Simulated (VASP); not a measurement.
## Ge: single point with PBE

Ge:

```
Ge
1.0
     2.99501    2.99501    0.00000
    -2.99501    2.99501    0.00000
     0.00000    0.00000    5.59515
Ge
4
Direct
  0.50000 0.50000 0.50000
  0.50000 0.00000 0.25000
  0.00000 0.00000 0.00000
  0.00000 0.50000 0.75000
```

This cell differs from its parent crystal: biaxial strain in the a-b plane: +4.0 %, then relaxed in part.

- Program: VASP 6.6.1
- Task: single point
- Functional: PBE
- Potentials or basis: VASP PAW PBE potentials, release 64 (Ge_d)
- Cutoff: 520 eV
- k mesh: 14 × 14 × 10
- Occupations: gaussian, width 0.1 eV
- Spin: no spin polarisation

```yaml
Pressure: -2.6 GPa
Band_gap_on_the_k_mesh: zero (bands 28 and 29 overlap by 0.28 eV)
```

Stress tensor (GPa, compression positive):
```
-3.86  0.00  0.00
 0.00 -3.86  0.00
 0.00  0.00 -0.04
```

Levels at points of the mesh, in eV from the Fermi level:
| k point | band 24 | band 25 | band 26 | band 27 | band 28 | band 29 | band 30 | band 31 | band 32 | band 33 |
| --- | --- | --- | --- | --- | --- | --- | --- | --- | --- | --- |
| (0.00, 0.00, 0.00) | -2.99 | -2.99 | -0.90 | -0.14 | -0.14 | 0.32 | 0.57 | 0.57 | 2.31 | 2.65 |
| (0.50, 0.00, 0.00) | -6.26 | -3.19 | -3.19 | -1.61 | -1.61 | 1.47 | 1.47 | 4.63 | 4.63 | 5.03 |
| (0.50, 0.50, 0.00) | -8.60 | -2.56 | -2.56 | -2.56 | -2.56 | 1.04 | 1.04 | 1.04 | 1.04 | 8.46 |
| (0.00, 0.00, 0.50) | -4.59 | -1.99 | -1.99 | -1.99 | -1.99 | 0.73 | 0.73 | 2.55 | 2.55 | 5.48 |
| (0.50, 0.00, 0.50) | -7.16 | -1.50 | -1.50 | -0.98 | -0.98 | -0.16 | -0.16 | 3.52 | 3.52 | 3.93 |
| (0.50, 0.50, 0.50) | -8.51 | -3.43 | -3.43 | -3.43 | -3.43 | 4.42 | 4.42 | 4.42 | 4.42 | 5.12 |

Wall time 4 min on 1 thread of Intel(R) Xeon(R) 6975P-C (Granite Rapids) (shared host), peak memory 0.59 GiB.

Caveat: the cell differs from its parent crystal (biaxial strain in the a-b plane: +4.0 %, then relaxed in part); semilocal functionals underestimate gaps, and a narrow one can read as zero.
